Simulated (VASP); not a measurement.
A run of VASP 6.6.1 is set up as follows.

The input POSCAR:

```
Al2GaN3
1.0
   -1.4203385437      1.4203385437      6.0350416178
    1.4203385437     -1.4203385437      6.0350416178
    1.4203385437      1.4203385437     -6.0350416178
Al N Ga
2 3 1
Direct
    0.8323320106      0.8323320106      0.0000000000
    0.1676679894      0.1676679894      0.0000000000
    0.6693537554      0.6693537554      0.0000000000
    0.0000000000      0.0000000000      0.0000000000
    0.3306462446      0.3306462446      0.0000000000
    0.5000000000      0.5000000000      0.0000000000
```

Contents of INCAR.step1:

```
PREC = Accurate ; ENCUT = 520
ISMEAR = 0 ; SIGMA = 0.01
LREAL = F ; LASPH = T
NELM = 80 ; NBANDS = 26
GGA = PE ; ALGO = Normal
EDIFF = 1E-4 ; LWAVE = T
LCHARG = F
```

File INCAR.step2:

```
PREC = Accurate ; ENCUT = 520
EDIFF = 1E-6 ; ISMEAR = 0
SIGMA = 0.01 ; LREAL = F
LASPH = T ; NELM = 80
ALGO = Normal ; ISIF = 2
LWAVE = F ; LCHARG = F
METAGGA = R2SCAN ; LMIXTAU = T
NBANDS = 26 ; ISTART = 1
```

KPOINTS

```
regular mesh
0
Gamma
  10 10 10
```

Potentials or basis: VASP PAW PBE potentials, release 64 (Al, N, Ga_d).

Command:

```sh
$ cat potpaw_PBE.64/Al/POTCAR potpaw_PBE.64/N/POTCAR potpaw_PBE.64/Ga_d/POTCAR > POTCAR
$ cp INCAR.step1 INCAR
$ mpirun -np 1 vasp_std > vasp.out
$ cp INCAR.step2 INCAR
$ mpirun -np 1 vasp_std > vasp.out
```

**Question.** Predict the band gap on the k mesh.

**Answer.** 3.85 eV (least direct gap 4.84 eV).

**Question.** Predict the largest force.

**Answer.** 0.046 eV/Å.

**Question.** Predict the pressure.

**Answer.** 18.9 GPa.

Stress tensor (GPa, compression positive):
```
18.99  0.00  0.00
 0.00 18.99  0.00
 0.00  0.00 18.71
```

Caveat: the cell stands under pressure; the PAW data sets were made with another functional, which shifts forces and pressure a little. A k mesh can miss the band edges.

Cost: the r2SCAN single point behind this (6 atoms in its input) needed 17 min (wall time) on one MPI rank of Intel Xeon 6975P-C (Granite Rapids). The host was shared, so the time is rough.
